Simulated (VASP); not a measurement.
# BaTiRh6 (Fm-3m) in VASP: single point with PBE

Aim: the single point of BaTiRh6 with PBE.

Program: VASP 6.6.1. These are calculated values, not measurements. Logs are shortened: lines on timing, memory, paths and dates and some standing lists are left out, and cuts for length are marked.

## (1) The cell of the first run

Symmetry: Fm-3m, No. 225, cubic system. Conventional cell: a = 9.696 Å, b = 9.696 Å, c = 9.696 Å, α = 90.00°, β = 90.00°, γ = 90.00°. Within 3.4 Å of Ba (site symmetry m-3m) lie 6 Rh at 2.60 Å. Within 3.0 Å of Ti (site symmetry m-3m) lie 6 Rh at 2.25 Å. Within 3.0 Å of Rh (site symmetry 4mm) lie 1 Ti at 2.25 Å and 1 Ba at 2.60 Å.

## (2) Single point, PBE

Contents of INCAR:

```
SYSTEM = BaTiRh6
PREC     = Accurate       ! precision mode
ENCUT    = 500            ! plane-wave cutoff, eV
EDIFF    = 1E-6           ! SCF threshold, eV
ISMEAR   = 0              ! smearing method
SIGMA    = 0.1            ! smearing width, eV
LREAL    = .FALSE.        ! projectors in reciprocal space
LASPH    = .TRUE.         ! aspherical terms in the spheres
NELM     = 120            ! most SCF steps
ALGO     = Normal         ! electronic algorithm
ISIF     = 2              ! what is computed and relaxed
LWAVE    = .FALSE.        ! write WAVECAR
LCHARG   = .FALSE.        ! write CHGCAR
GGA      = PE             ! functional
NBANDS   = 66             ! bands
GGA_COMPAT= .FALSE.
```

Contents of KPOINTS:

```
Automatic mesh
0
G
  8 8 8
  0 0 0
```

Contents of POSCAR:

```
BaTiRh6
1.0
    0.0000000000      4.8480022855      4.8480022855
    4.8480022855      0.0000000000      4.8480022855
    4.8480022855      4.8480022855      0.0000000000
Ba Ti Rh
1 1 6
Direct
    0.0000000000      0.0000000000      0.0000000000
    0.5000000000      0.5000000000      0.5000000000
    0.2676800004      0.2676800004      0.7323199996
    0.7323199996      0.7323199996      0.2676800004
    0.7323199996      0.2676800004      0.2676800004
    0.2676800004      0.7323199996      0.7323199996
    0.2676800004      0.7323199996      0.2676800004
    0.7323199996      0.2676800004      0.7323199996
```

Potentials or basis: VASP PAW PBE potentials, release 64 (Ba_sv, Ti_sv, Rh_pv).

Run with:

```sh
$ cat potpaw_PBE.64/Ba_sv/POTCAR potpaw_PBE.64/Ti_sv/POTCAR potpaw_PBE.64/Rh_pv/POTCAR > POTCAR
$ mpirun -np 1 vasp_std > vasp.out
```

OUTCAR:

```text
SYSTEM = BaTiRh6
   PREC = Accurate
   ENCUT = 500
   EDIFF = 1E-6
   ISMEAR = 0
   LREAL = .FALSE.
   LASPH = .TRUE.
   NELM = 120
   ISIF = 2
   GGA = PE

 ion  position               nearest neighbor table
   1  0.000  0.000  0.000-   3 2.60   4 2.60   5 2.60   6 2.60   7 2.60   8 2.60
   2  0.500  0.500  0.500-   3 2.25   4 2.25   5 2.25   6 2.25   7 2.25   8 2.25
   3  0.268  0.268  0.732-   2 2.25   1 2.60   5 3.19   6 3.19   7 3.19   8 3.19
   4  0.732  0.732  0.268-   2 2.25   1 2.60   5 3.19   6 3.19   7 3.19   8 3.19
   5  0.732  0.268  0.268-   2 2.25   1 2.60   3 3.19   4 3.19   7 3.19   8 3.19
   6  0.268  0.732  0.732-   2 2.25   1 2.60   3 3.19   4 3.19   7 3.19   8 3.19
   7  0.268  0.732  0.268-   2 2.25   1 2.60   3 3.19   4 3.19   5 3.19   6 3.19
   8  0.732  0.268  0.732-   2 2.25   1 2.60   3 3.19   4 3.19   5 3.19   6 3.19

  LATTYP: Found a face centered cubic cell.
 ALAT       =     9.6960045710

  Lattice vectors:

 A1 = (   0.0000000000,   4.8480022855,   4.8480022855)
 A2 = (   4.8480022855,   0.0000000000,   4.8480022855)
 A3 = (   4.8480022855,   4.8480022855,   0.0000000000)

Analysis of symmetry for initial positions (statically):
=====================================================================
 Subroutine PRICEL returns:
 Original cell was already a primitive cell.

 Routine SETGRP: Setting up the symmetry group for a
 face centered cubic supercell.

 Subroutine GETGRP returns: Found 48 space group operations
[... 9 lines left out ...]

 Routine SETGRP: Setting up the symmetry group for a
 face centered cubic supercell.

 Subroutine GETGRP returns: Found 48 space group operations
[... 11 lines left out ...]
                                     Primitive cell

  volume of cell :     227.8864

  direct lattice vectors                    reciprocal lattice vectors
     0.000000000  4.848002285  4.848002285    -0.103135265  0.103135265  0.103135265
     4.848002285  0.000000000  4.848002285     0.103135265 -0.103135265  0.103135265
     4.848002285  4.848002285  0.000000000     0.103135265  0.103135265 -0.103135265

  length of vectors
     6.856110583  6.856110583  6.856110583     0.178635519  0.178635519  0.178635519

  position of ions in fractional coordinates (direct lattice)
     0.000000000  0.000000000  0.000000000
     0.500000000  0.500000000  0.500000000
     0.267680000  0.267680000  0.732320000
     0.732320000  0.732320000  0.267680000
     0.732320000  0.267680000  0.267680000
     0.267680000  0.732320000  0.732320000
     0.267680000  0.732320000  0.267680000
     0.732320000  0.267680000  0.732320000

  ion indices of the primitive-cell ions
   primitive index   ion index
                 1           1
                 2           2
                 3           3
                 4           4
                 5           5
                 6           6
                 7           7
                 8           8

----------------------------------------------------------------------------------------

 KPOINTS: Automatic mesh

Automatic generation of k-mesh.
 Grid dimensions read from file:
 generate k-points for:    8    8    8

 Generating k-lattice:

  Cartesian coordinates                     Fractional coordinates (reciprocal lattice)
    -0.012891908  0.012891908  0.012891908     0.125000000  0.000000000  0.000000000
     0.012891908 -0.012891908  0.012891908     0.000000000  0.125000000  0.000000000
     0.012891908  0.012891908 -0.012891908     0.000000000  0.000000000  0.125000000

  Length of vectors
     0.022329440  0.022329440  0.022329440

  Shift w.r.t. Gamma in fractional coordinates (k-lattice)
     0.000000000  0.000000000  0.000000000

 Subroutine IBZKPT returns following result:
 ===========================================

 Found     29 irreducible k-points:

 Following reciprocal coordinates:
            Coordinates               Weight
  0.000000  0.000000  0.000000      1.000000
  0.125000  0.000000  0.000000      8.000000
  0.250000  0.000000  0.000000      8.000000
  0.375000  0.000000  0.000000      8.000000
  0.500000  0.000000  0.000000      4.000000
  0.125000  0.125000  0.000000      6.000000
[... 16 lines left out ...]
  0.500000  0.250000  0.125000     48.000000
 -0.375000  0.250000  0.125000     24.000000
 [... further k-points ...]
   k-points           NKPTS =     29   k-points in BZ     NKDIM =     29   number of bands    NBANDS=     66
   number of dos      NEDOS =    301   number of ions     NIONS =      8
   total plane-waves  NPLWV = 125000
   dimension x,y,z NGX =    50 NGY =   50 NGZ =   50
   dimension x,y,z NGXF=   100 NGYF=  100 NGZF=  100
   ions per type =               1   1   6
   NGX,Y,Z   is equivalent  to a cutoff of  12.12, 12.12, 12.12 a.u.
   NGXF,Y,Z  is equivalent  to a cutoff of  24.25, 24.25, 24.25 a.u.
 SYSTEM =  BaTiRh6
   PREC   = accura    normal or accurate (medium, high low for compatibility)
   ISTART =      0    job   : 0-new  1-cont  2-samecut
   ICHARG =      2    charge: 1-file 2-atom 10-const
   ISPIN  =      1    spin polarized calculation?
   LNONCOLLINEAR =      F non collinear calculations
   LSORBIT =      F    spin-orbit coupling
   LASPH  =      T    aspherical Exc in radial PAW
   ENCUT  =  500.0 eV  36.75 Ry    6.06 a.u.  12.50 12.50 12.50*2*pi/ulx,y,z
   NELM   =    120;   NELMIN=  2; NELMDL= -5     # of ELM steps
   EDIFF  = 0.1E-05   stopping-criterion for ELM
   LREAL  =      F    real-space projection
   EDIFFG = 0.1E-04   stopping-criterion for IOM
   NSW    =      0    number of steps for IOM
   IBRION =     -1    ionic relax: 0-MD 1-quasi-New 2-CG
   NFREE  =      0    steps in history (QN), initial steepest desc. (CG)
   ISIF   =      2    stress and relaxation
   ISYM   =      2    0-nonsym 1-usesym 2-fastsym
   POTIM  = 0.5000    time-step for ionic-motion
   TEBEG  =    0.0;   TEEND  =   0.0 temperature during run
   PSTRESS=    0.0 pullay stress
   NELECT =     112.0000    total number of electrons
   NUPDOWN=      -1.0000    fix difference up-down
   EMIN   =  10.00;   EMAX   =-10.00  energy-range for DOS
   EFERMI =   0.00;   METHOD = LEGACY
   ISMEAR =     0;   SIGMA  =   0.10  broadening in eV -4-tet -1-fermi 0-gaus
   EFERMI_NEDOS =   21; number of points for ismear=-14 and -15
   IALGO  =     38    algorithm
   IMIX   =      4    mixing-type and parameters
     AMIX     =   0.40;   BMIX     =  1.00
     AMIX_MAG =   1.60;   BMIX_MAG =  1.00
  volume/ion in A,a.u.               =      28.49       192.23
  Fermi-wavevector in a.u.,A,eV,Ry     =   1.291937  2.441407 22.709503  1.669101
  Thomas-Fermi vector in A             =   2.423676
   LORBIT       =      0    0 simple, 1 ext, 2 COOP (PROOUT), +10 PAW based schemes
   GGA     = PE    functional components
   LHFCALC =     F    Hartree Fock is set to
   AEXX    =    0.0000 exact exchange contribution
   IVDW    =     0    specifies the selected vdW correction
   LEPSILON=     F    determine dielectric tensor
   LRPA    =     F    only Hartree local field effects (RPA)
 non-spin polarized calculation
 Gauss-broadening in eV      SIGMA  =   0.10
  energy-cutoff  :      500.00
  volume of cell :      227.89
 maximum number of plane-waves:      5825
 NGX is ok and might be reduce to    50
   NGX = 25   NGY = 25   NGZ = 25

 number of electron     111.9999993 magnetization

 Free energy of the ion-electron system (eV)
  ---------------------------------------------------
  ext. energy  EPLUGINS =         0.00000000
  ---------------------------------------------------
  free energy    TOTEN  =       -39.04252204 eV

  energy without entropy =      -38.95346330  energy(sigma->0) =      -38.99799267

 E-fermi :   2.7961     XC(G=0):  -9.1738

 val. band max:        2.7951171055   @ k =   0.3750   0.1250   0.0000
 cond. band min:       2.7994749425   @ k =  -0.2500   0.1250   0.0000
 fundamental gap:      0.0043578370
 Fermi energy:         2.7961076727

 k-point     1 :       0.0000    0.0000    0.0000
  band No.  band energies     occupation
      1     -53.2085      2.00000
      2     -42.6439      2.00000
      3     -42.6439      2.00000
      4     -42.6439      2.00000
      5     -42.6092      2.00000
      6     -42.5927      2.00000
[... 58 lines left out ...]
     65       5.6785      0.00000
     66       5.8231      0.00000

 k-point     2 :       0.1250    0.0000    0.0000
  band No.  band energies     occupation
      1     -53.2085      2.00000
      2     -42.6470      2.00000
      3     -42.6431      2.00000
      4     -42.6431      2.00000
      5     -42.6061      2.00000
      6     -42.5934      2.00000
[... 58 lines left out ...]
     65       5.6414      0.00000
     66       6.3896      0.00000

 k-point     3 :       0.2500    0.0000    0.0000
  band No.  band energies     occupation
      1     -53.2085      2.00000
      2     -42.6530      2.00000
      3     -42.6411      2.00000
      4     -42.6411      2.00000
      5     -42.5998      2.00000
      6     -42.5954      2.00000
[... 1438 lines left out ...]
     65       5.8846      0.00000
     66       6.2589      0.00000

 k-point    24 :      -0.3750    0.2500    0.1250
  band No.  band energies     occupation
      1     -53.2085      2.00000
      2     -42.6552      2.00000
      3     -42.6407      2.00000
      4     -42.6392      2.00000
      5     -42.6015      2.00000
      6     -42.5977      2.00000
[... 58 lines left out ...]
     65       5.9580      0.00000
     66       6.3273      0.00000

 [... further k-points ...]
[... 5 lines left out ...]
  --------------------------------------------------------------------------------------
  -------------------------------------------------------------------------------------
  Total        3.0334561      3.0334561      3.0334561      0.0000000      0.0000000     -0.0000000
  in kB       21.3270043     21.3270043     21.3270043      0.0000000      0.0000000     -0.0000000
  external PRESSURE =      21.3270043 kB  Pullay stress =       0.0000000 kB

 VOLUME and BASIS-vectors are now :
 -----------------------------------------------------------------------------
  energy-cutoff  :      500.00
  volume of cell :      227.89
      direct lattice vectors                 reciprocal lattice vectors
     0.000000000  4.848002285  4.848002285    -0.103135265  0.103135265  0.103135265
     4.848002285  0.000000000  4.848002285     0.103135265 -0.103135265  0.103135265
     4.848002285  4.848002285  0.000000000     0.103135265  0.103135265 -0.103135265

 POSITION                                       TOTAL-FORCE (eV/Angst)
 -----------------------------------------------------------------------------------
      0.00000      0.00000      0.00000        -0.000000     -0.000000     -0.000000
      4.84800      4.84800      4.84800        -0.000000     -0.000000      0.000000
      4.84800      4.84800      2.59543        -0.000000      0.000000      0.564325
      4.84800      4.84800      7.10058        -0.000000      0.000000     -0.564325
      2.59543      4.84800      4.84800         0.564325      0.000000      0.000000
      7.10058      4.84800      4.84800        -0.564325      0.000000      0.000000
      4.84800      2.59543      4.84800        -0.000000      0.564325      0.000000
      4.84800      7.10058      4.84800        -0.000000     -0.564325      0.000000
 -----------------------------------------------------------------------------------
    total drift:                               -0.000000     -0.000000     -0.000000

  FREE ENERGIE OF THE ION-ELECTRON SYSTEM (eV)
  ---------------------------------------------------
  free  energy   TOTEN  =       -39.0425220397 eV

  energy  without entropy=      -38.9534632985  energy(sigma->0) =      -38.99799267
```

Run time: 10 min. Hardware: 1 thread of AMD EPYC 9R45 (Zen 5), shared host; peak memory 0.53 GiB.

Results:

```yaml
Free_energy: -39.0425 eV
Pressure: 2.1 GPa
Largest_force: 0.564 eV/Å
Band_gap_on_the_k_mesh: zero (band 56 reaches 2.85 eV, above the bottom of band 57 at 2.73 eV)
```

Forces on the atoms (eV/Å):
```
Ba   0.000  0.000  0.000
Ti   0.000  0.000  0.000
Rh   0.000  0.000  0.564
Rh   0.000  0.000 -0.564
Rh   0.564  0.000  0.000
Rh  -0.564  0.000  0.000
Rh   0.000  0.564  0.000
Rh   0.000 -0.564  0.000
```

Levels at points of the mesh, in eV from the Fermi level:
```csv
k point,band 53,band 54,band 55,band 56,band 57,band 58,band 59,band 60
"(0.00, 0.00, 0.00)",-0.07,0.04,0.04,0.04,0.34,0.60,0.60,0.60
"(0.50, 0.00, 0.00)",-0.30,-0.30,-0.16,-0.16,0.06,0.21,1.72,1.72
"(0.50, 0.50, 0.00)",-0.14,-0.14,-0.08,-0.05,-0.05,0.80,0.87,1.01
```

Caveat: spin-orbit coupling is left out, which moves the levels of the heavy elements.
